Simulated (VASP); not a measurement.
**I: relaxation of cell and atoms with LDA**

The system is I.

```
I
1.0
     2.33861    0.00000    0.00000
     0.00000    2.33861    0.00000
     0.00000    0.00000    2.33861
I
1
Direct
  0.00000 0.00000 0.00000
```

```yaml
Program: VASP 6.6.1
Task: relaxation of cell and atoms
Functional: LDA
Potentials_or_basis: VASP PAW LDA potentials, release 64 (I)
Cutoff: 500 eV
k_mesh: 15 × 15 × 15
Occupations: fermi-dirac, width 0.05 eV
Spin: no spin polarisation
Target_pressure: 290 GPa
Dipole_correction: no
Further_INCAR_settings: ALGO = Normal; EDIFF = 1e-07; IBRION = 2; EDIFFG = -0.005; NSW = 60; ISIF = 3
```

```json
{
  "Relaxed volume": "13.69 Å³/atom",
  "Relaxed cell": "a = 2.392 Å, b = 2.392 Å, c = 2.392 Å, α = 90.00°, β = 90.00°, γ = 90.00°",
  "Space group after relaxing (to 0.1 Å)": "Pm-3m (No. 221)",
  "Energy change on relaxing (the run minimises the enthalpy)": "-1820.0 meV/atom",
  "Ionic steps": "14",
  "Pressure after relaxing": "290.0 GPa",
  "Band gap on the k mesh": "zero (an odd number of electrons rules out a gap without spin polarisation)"
}
```

The path:
```tsv
step	energy change (eV)	largest force (eV/Å)	pressure (GPa)	volume (Å³)
1	0.0000	0.0000	358.96	12.79
2	-10.1485	0.0000	31.04	25.93
3	-2.6564	0.0000	258.01	14.18
4	-1.8312	0.0000	289.56	13.70
5	-1.7975	0.0000	290.88	13.68
6	-1.8005	0.0000	290.77	13.68
7	-1.8096	0.0000	290.41	13.69
8	-1.8098	0.0000	290.40	13.69
9	-1.8102	0.0000	290.38	13.69
10	-1.8111	0.0000	290.35	13.69
11	-1.8128	0.0000	290.28	13.69
12	-1.8163	0.0000	290.15	13.69
13	-1.8232	0.0000	289.87	13.69
14	-1.8200	0.0000	289.99	13.69
```

Final structure:
```
I
1.0
     2.39238    0.00000    0.00000
     0.00000    2.39238    0.00000
     0.00000    0.00000    2.39238
I
1
Cartesian
  0.0000 0.0000 0.0000
```

Levels at points of the mesh, in eV from the Fermi level:
```csv
k point,band 1,band 2,band 3,band 4,band 5,band 6,band 7
"(0.00, 0.00, 0.00)",-26.22,-0.13,-0.13,-0.13,4.02,4.02,9.94
```

It took 31 s on 1 thread of Intel Xeon 8481C, with other jobs on the host, peak memory 0.12 GiB.

Caveat: the cell is relaxed towards a set pressure, so the run minimises the enthalpy, not the energy; spin-orbit coupling is left out, which moves the levels of the heavy elements; an odd number of electrons without spin polarisation forces a metal; a magnetic or distorted state may lie lower.
